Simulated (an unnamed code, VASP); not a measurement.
**Nb in VASP and in the unnamed code**

INCAR

```
SYSTEM = Nb
ALGO = Normal
EDIFF = 1E-6
ENCUT = 520
GGA = CA
ISIF = 2
ISMEAR = -1
LASPH = .True.
LCHARG = .True.
LELF = .True.
LREAL = .False.
LVHAR = .True.
LWAVE = .False.
NBANDS = 12
NELM = 60
PREC = Accurate
SIGMA = 0.1
```

KPOINTS

```
k-points
0
Gamma
  7 7 7
  0 0 0
```

POSCAR

```
Nb
1.0
   -1.6231103068      1.6231103068      1.6231103068
    1.6231103068     -1.6231103068      1.6231103068
    1.6231103068      1.6231103068     -1.6231103068
Nb
1
Direct
    0.0000000000      0.0000000000      0.0000000000
```

Input for the unnamed code:

```yaml
crystal:
  lattice:
    - [-1.6231103068, 1.6231103068, 1.6231103068]
    - [1.6231103068, -1.6231103068, 1.6231103068]
    - [1.6231103068, 1.6231103068, -1.6231103068]
  atoms:
    - { symbol: Nb, position: [0.0, 0.0, 0.0] }
hamiltonian:
  xc: lda
  pseudopotentials:
    kind: paw
    paw:
      Nb: "pseudopotentials/Nb.paw"
basis:
  ecutwfc: 420
  fft_grid_basis: typed
kpoints:
  mp_grid: { grid: [7, 7, 7], shift: [0, 0, 0] }
magnetization:
  spin_polarized: false
scf:
  occupations: { method: fermi_dirac, width: 0.1 }
  lower_state_search: "off"
output:
  stress: true
```

Alike in both runs: task single point; functional LDA; k mesh 7 × 7 × 7; occupations fermi-dirac, width 0.1 eV; no spin polarisation.

```csv
,VASP,unnamed code
version,VASP 6.6.1,unnamed code
potentials or method,"VASP PAW LDA potentials, release 64 (Nb_sv), cutoff 520 eV","plane waves (420 eV) with PAW, scalar-relativistic"
valence electrons in the cell,13,13
```

The unnamed code gave:

```
pressure (GPa) : 0.3
```

Q: What did VASP give for the same quantities?

A: Pressure (GPa): 0.1.

LDA's correlation is that of Perdew and Zunger in VASP and of Perdew and Wang (1992) in the unnamed code.

The k mesh is coarse, so the values compare programs but aren't converged.

How long it took:

|  | VASP | unnamed code |
| --- | --- | --- |
| wall time | not given | 0.28 s |
| run on | 1 core | 2 threads |
| processor | Intel Xeon 8259CL | Arm Neoverse V2 |
| launch command | `mpirun -np 1 vasp_std > vasp.out` | `dft run input.yaml --threads 2 --pin off --max-ram 5120MiB --backend cpu --events-out ev --progress --plain --runs-dir out` |

Each run was timed once on a shared host, so it is rough. A time includes anything else that the run computed. The unnamed code was a development build. These times show the scale of the cost.
